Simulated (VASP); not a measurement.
# SnGe3Te4 (P-43m) in VASP: further runs

Runs on SnGe3Te4. Level: PBE. Tasks: single point.

All numbers are computed with VASP 6.6.1; they aren't measurements. Logs are shortened: lines on timing, memory, paths and dates and some standing lists are left out, and cuts for length are marked.

## Step 1: The cell of the first run

The structure is cubic, space group P-43m (No. 215). Conventional cell: a = 6.829 Å, b = 6.829 Å, c = 6.829 Å, α = 90.00°, β = 90.00°, γ = 90.00°. Sn (site symmetry -43m) has 4 Te at 3.09 Å within 4.1 Å. Within 3.8 Å of Ge (site symmetry -42m) lie 4 Te at 2.91 Å. Within 3.8 Å of Te (site symmetry 3m) lie 3 Ge at 2.91 Å and 1 Sn at 3.09 Å.

The cell was generated, and may not be a known phase.

## Step 2: Single point, PBE

INCAR

```
ALGO = Normal
EDIFF = 1E-6
ENCUT = 500
GGA = PE
GGA_COMPAT = F
ISIF = 2
ISMEAR = 0
LASPH = T
LCHARG = F
LREAL = F
LWAVE = F
NBANDS = 50
NELM = 120
PREC = Accurate
SIGMA = 0.2
```

KPOINTS

```
k-points
0
Gamma
  3 3 3
```

POSCAR

```
SnGe3Te4
1.0
    6.8294032131      0.0000000000      0.0000000000
    0.0000000000      6.8294032131      0.0000000000
    0.0000000000      0.0000000000      6.8294032131
Sn Ge Te
1 3 4
Direct
    0.0000000000      0.0000000000      0.0000000000
    0.0000000000      0.5000000000      0.5000000000
    0.5000000000      0.0000000000      0.5000000000
    0.5000000000      0.5000000000      0.0000000000
    0.2615440035      0.2615440035      0.2615440035
    0.7384559965      0.7384559965      0.2615440035
    0.7384559965      0.2615440035      0.7384559965
    0.2615440035      0.7384559965      0.7384559965
```

Potentials or basis: VASP PAW PBE potentials, release 64 (Sn_d, Ge_d, Te).

Started as:

```console
> cat potpaw_PBE.64/Sn_d/POTCAR potpaw_PBE.64/Ge_d/POTCAR potpaw_PBE.64/Te/POTCAR > POTCAR
> mpirun -np 1 vasp_std > vasp.out
```

OUTCAR:

```text
EDIFF = 1E-6
   ENCUT = 500
   GGA = PE
   ISIF = 2
   ISMEAR = 0
   LASPH = T
   LREAL = F
   NELM = 120
   PREC = Accurate

 ion  position               nearest neighbor table
   1  0.000  0.000  0.000-   5 3.09   6 3.09   7 3.09   8 3.09
   2  0.000  0.500  0.500-   5 2.91   6 2.91   7 2.91   8 2.91
   3  0.500  0.000  0.500-   5 2.91   6 2.91   7 2.91   8 2.91
   4  0.500  0.500  0.000-   5 2.91   6 2.91   7 2.91   8 2.91
   5  0.262  0.262  0.262-   2 2.91   3 2.91   4 2.91   1 3.09
   6  0.738  0.738  0.262-   2 2.91   3 2.91   4 2.91   1 3.09
   7  0.738  0.262  0.738-   2 2.91   3 2.91   4 2.91   1 3.09
   8  0.262  0.738  0.738-   2 2.91   3 2.91   4 2.91   1 3.09

  LATTYP: Found a simple cubic cell.
 ALAT       =     6.8294032131

  Lattice vectors:

 A1 = (   6.8294032131,   0.0000000000,   0.0000000000)
 A2 = (   0.0000000000,   6.8294032131,   0.0000000000)
 A3 = (   0.0000000000,   0.0000000000,   6.8294032131)

Analysis of symmetry for initial positions (statically):
=====================================================================
 Subroutine PRICEL returns:
 Original cell was already a primitive cell.

 Routine SETGRP: Setting up the symmetry group for a
 simple cubic supercell.

 Subroutine GETGRP returns: Found 24 space group operations
 (whereof 24 operations were pure point group operations)
 out of a pool of 48 trial point group operations.

The static configuration has the point symmetry T_d .

Analysis of symmetry for dynamics (positions and initial velocities):
=====================================================================
 Subroutine PRICEL returns:
 Original cell was already a primitive cell.

 Routine SETGRP: Setting up the symmetry group for a
 simple cubic supercell.

 Subroutine GETGRP returns: Found 24 space group operations
 (whereof 24 operations were pure point group operations)
 out of a pool of 48 trial point group operations.

The dynamic configuration has the point symmetry T_d .

 Subroutine INISYM returns: Found 24 space group operations
 (whereof 24 operations are pure point group operations),
 and found     1 'primitive' translations

----------------------------------------------------------------------------------------

                                     Primitive cell

  volume of cell :     318.5285

  direct lattice vectors                    reciprocal lattice vectors
     6.829403213  0.000000000  0.000000000     0.146425679  0.000000000  0.000000000
     0.000000000  6.829403213  0.000000000     0.000000000  0.146425679  0.000000000
     0.000000000  0.000000000  6.829403213     0.000000000  0.000000000  0.146425679

  length of vectors
     6.829403213  6.829403213  6.829403213     0.146425679  0.146425679  0.146425679

  position of ions in fractional coordinates (direct lattice)
     0.000000000  0.000000000  0.000000000
     0.000000000  0.500000000  0.500000000
     0.500000000  0.000000000  0.500000000
     0.500000000  0.500000000  0.000000000
     0.261544003  0.261544003  0.261544003
     0.738455997  0.738455997  0.261544003
     0.738455997  0.261544003  0.738455997
     0.261544003  0.738455997  0.738455997

  ion indices of the primitive-cell ions
   primitive index   ion index
                 1           1
                 2           2
                 3           3
                 4           4
                 5           5
                 6           6
                 7           7
                 8           8

----------------------------------------------------------------------------------------

 KPOINTS: k-points

Automatic generation of k-mesh.
 Grid dimensions read from file:
 generate k-points for:    3    3    3

 Generating k-lattice:

  Cartesian coordinates                     Fractional coordinates (reciprocal lattice)
     0.048808560  0.000000000  0.000000000     0.333333333  0.000000000  0.000000000
     0.000000000  0.048808560  0.000000000     0.000000000  0.333333333  0.000000000
     0.000000000  0.000000000  0.048808560     0.000000000  0.000000000  0.333333333

  Length of vectors
     0.048808560  0.048808560  0.048808560

  Shift w.r.t. Gamma in fractional coordinates (k-lattice)
     0.000000000  0.000000000  0.000000000

 Subroutine IBZKPT returns following result:
 ===========================================

 Found      4 irreducible k-points:

 Following reciprocal coordinates:
            Coordinates               Weight
  0.000000  0.000000  0.000000      1.000000
  0.333333  0.000000  0.000000      6.000000
  0.333333  0.333333  0.000000     12.000000
  0.333333  0.333333  0.333333      8.000000
   k-points           NKPTS =      4   k-points in BZ     NKDIM =      4   number of bands    NBANDS=     50
   number of dos      NEDOS =    301   number of ions     NIONS =      8
   total plane-waves  NPLWV = 125000
   dimension x,y,z NGX =    50 NGY =   50 NGZ =   50
   dimension x,y,z NGXF=   100 NGYF=  100 NGZF=  100
   ions per type =               1   3   4
   NGX,Y,Z   is equivalent  to a cutoff of  12.17, 12.17, 12.17 a.u.
   NGXF,Y,Z  is equivalent  to a cutoff of  24.34, 24.34, 24.34 a.u.
 SYSTEM =  unknown system
   PREC   = accura    normal or accurate (medium, high low for compatibility)
   ISTART =      0    job   : 0-new  1-cont  2-samecut
   ICHARG =      2    charge: 1-file 2-atom 10-const
   ISPIN  =      1    spin polarized calculation?
   LNONCOLLINEAR =      F non collinear calculations
   LSORBIT =      F    spin-orbit coupling
   LASPH  =      T    aspherical Exc in radial PAW
   ENCUT  =  500.0 eV  36.75 Ry    6.06 a.u.  12.45 12.45 12.45*2*pi/ulx,y,z
   NELM   =    120;   NELMIN=  2; NELMDL= -5     # of ELM steps
   EDIFF  = 0.1E-05   stopping-criterion for ELM
   LREAL  =      F    real-space projection
   EDIFFG = 0.1E-04   stopping-criterion for IOM
   NSW    =      0    number of steps for IOM
   IBRION =     -1    ionic relax: 0-MD 1-quasi-New 2-CG
   NFREE  =      0    steps in history (QN), initial steepest desc. (CG)
   ISIF   =      2    stress and relaxation
   ISYM   =      2    0-nonsym 1-usesym 2-fastsym
   POTIM  = 0.5000    time-step for ionic-motion
   TEBEG  =    0.0;   TEEND  =   0.0 temperature during run
   PSTRESS=    0.0 pullay stress
   NELECT =      80.0000    total number of electrons
   NUPDOWN=      -1.0000    fix difference up-down
   EMIN   =  10.00;   EMAX   =-10.00  energy-range for DOS
   EFERMI =   0.00;   METHOD = LEGACY
   ISMEAR =     0;   SIGMA  =   0.20  broadening in eV -4-tet -1-fermi 0-gaus
   EFERMI_NEDOS =   21; number of points for ismear=-14 and -15
   IALGO  =     38    algorithm
   IMIX   =      4    mixing-type and parameters
     AMIX     =   0.40;   BMIX     =  1.00
     AMIX_MAG =   1.60;   BMIX_MAG =  1.00
  volume/ion in A,a.u.               =      39.82       268.69
  Fermi-wavevector in a.u.,A,eV,Ry     =   1.032893  1.951885 14.515624  1.066868
  Thomas-Fermi vector in A             =   2.167113
   LORBIT       =      0    0 simple, 1 ext, 2 COOP (PROOUT), +10 PAW based schemes
   GGA     = PE    functional components
   LHFCALC =     F    Hartree Fock is set to
   AEXX    =    0.0000 exact exchange contribution
   IVDW    =     0    specifies the selected vdW correction
   LEPSILON=     F    determine dielectric tensor
   LRPA    =     F    only Hartree local field effects (RPA)
 non-spin polarized calculation
 Gauss-broadening in eV      SIGMA  =   0.20
  energy-cutoff  :      500.00
  volume of cell :      318.53
 maximum number of plane-waves:      8217
 NGX is ok and might be reduce to    50

 number of electron      79.9999986 magnetization

 Free energy of the ion-electron system (eV)
  ---------------------------------------------------
  ext. energy  EPLUGINS =         0.00000000
  ---------------------------------------------------
  free energy    TOTEN  =       -29.04360991 eV

  energy without entropy =      -28.98158196  energy(sigma->0) =      -29.01259594

 E-fermi :   3.3119     XC(G=0):  -7.8957

 val. band max:        3.2350068822   @ k =   0.3333   0.0000   0.0000
 cond. band min:       3.3301411662   @ k =   0.0000   0.0000   0.0000
 fundamental gap:      0.0951342840
 Fermi energy:         3.3118973964

 k-point     1 :       0.0000    0.0000    0.0000
  band No.  band energies     occupation
      1     -21.7219      2.00000
      2     -21.7219      2.00000
      3     -21.7219      2.00000
      4     -21.7211      2.00000
      5     -21.7211      2.00000
      6     -21.7211      2.00000
[... 42 lines left out ...]
     49       7.5186      0.00000
     50       7.5523      0.00000

 k-point     2 :       0.3333    0.0000    0.0000
  band No.  band energies     occupation
      1     -21.7218      2.00000
      2     -21.7218      2.00000
      3     -21.7217      2.00000
      4     -21.7213      2.00000
      5     -21.7209      2.00000
      6     -21.7209      2.00000
[... 42 lines left out ...]
     49       6.6565      0.00000
     50       6.7092      0.00000

 k-point     3 :       0.3333    0.3333    0.0000
  band No.  band energies     occupation
      1     -21.7218      2.00000
      2     -21.7217      2.00000
      3     -21.7214      2.00000
      4     -21.7211      2.00000
      5     -21.7210      2.00000
      6     -21.7208      2.00000
[... 42 lines left out ...]
     49       6.2148      0.00000
     50       6.2926      0.00000

 k-point     4 :       0.3333    0.3333    0.3333
  band No.  band energies     occupation
      1     -21.7219      2.00000
      2     -21.7214      2.00000
      3     -21.7214      2.00000
      4     -21.7211      2.00000
      5     -21.7209      2.00000
      6     -21.7209      2.00000
[... 42 lines left out ...]
     49       5.8794      0.00000
     50       6.5976      0.00000

------------------------ aborting loop because EDIFF is reached ----------------------------------------

  FORCE on cell =-STRESS in cart. coord.  units (eV):
  Direction    XX          YY          ZZ          XY          YZ          ZX
  --------------------------------------------------------------------------------------
  -------------------------------------------------------------------------------------
  Total        0.9248922      0.9248922      0.9248922      0.0000000      0.0000000      0.0000000
  in kB        4.6521473      4.6521473      4.6521473      0.0000000      0.0000000      0.0000000
  external PRESSURE =       4.6521473 kB  Pullay stress =       0.0000000 kB

 VOLUME and BASIS-vectors are now :
 -----------------------------------------------------------------------------
  energy-cutoff  :      500.00
  volume of cell :      318.53
      direct lattice vectors                 reciprocal lattice vectors
     6.829403213  0.000000000  0.000000000     0.146425679  0.000000000  0.000000000
     0.000000000  6.829403213  0.000000000     0.000000000  0.146425679  0.000000000
     0.000000000  0.000000000  6.829403213     0.000000000  0.000000000  0.146425679

 POSITION                                       TOTAL-FORCE (eV/Angst)
 -----------------------------------------------------------------------------------
      0.00000      0.00000      0.00000         0.000000      0.000000      0.000000
      0.00000      3.41470      3.41470         0.000000     -0.000000      0.000000
      3.41470      0.00000      3.41470         0.000000      0.000000      0.000000
      3.41470      3.41470      0.00000         0.000000      0.000000      0.000000
      1.78619      1.78619      1.78619         0.026572      0.026572      0.026572
      5.04321      5.04321      1.78619        -0.026572     -0.026572      0.026572
      5.04321      1.78619      5.04321        -0.026572      0.026572     -0.026572
      1.78619      5.04321      5.04321         0.026572     -0.026572     -0.026572
 -----------------------------------------------------------------------------------
    total drift:                               -0.000000     -0.000000      0.000000

  FREE ENERGIE OF THE ION-ELECTRON SYSTEM (eV)
  ---------------------------------------------------
  free  energy   TOTEN  =       -29.0436099073 eV

  energy  without entropy=      -28.9815819635  energy(sigma->0) =      -29.01259594
```

Wall time 2 min (1 thread of Intel Xeon 8481C, shared host); peak memory 0.36 GiB.

What came out:

| Quantity | Value |
| --- | --- |
| Free energy | -29.0436 eV |
| Pressure | 0.5 GPa |
| Largest force | 0.046 eV/Å |
| Band gap on the k mesh | 0.10 eV (least direct gap 0.21 eV) |

Forces on the atoms (eV/Å):
```
Sn   0.000  0.000  0.000
Ge   0.000  0.000  0.000
Ge   0.000  0.000  0.000
Ge   0.000  0.000  0.000
Te   0.027  0.027  0.027
Te  -0.027 -0.027  0.027
Te  -0.027  0.027 -0.027
Te   0.027 -0.027 -0.027
```

Caveat: spin-orbit coupling is left out, which moves the levels of the heavy elements; an odd mesh through Γ misses points on the zone boundary, where band edges can lie.

(Part 1 of 2 ends here.)
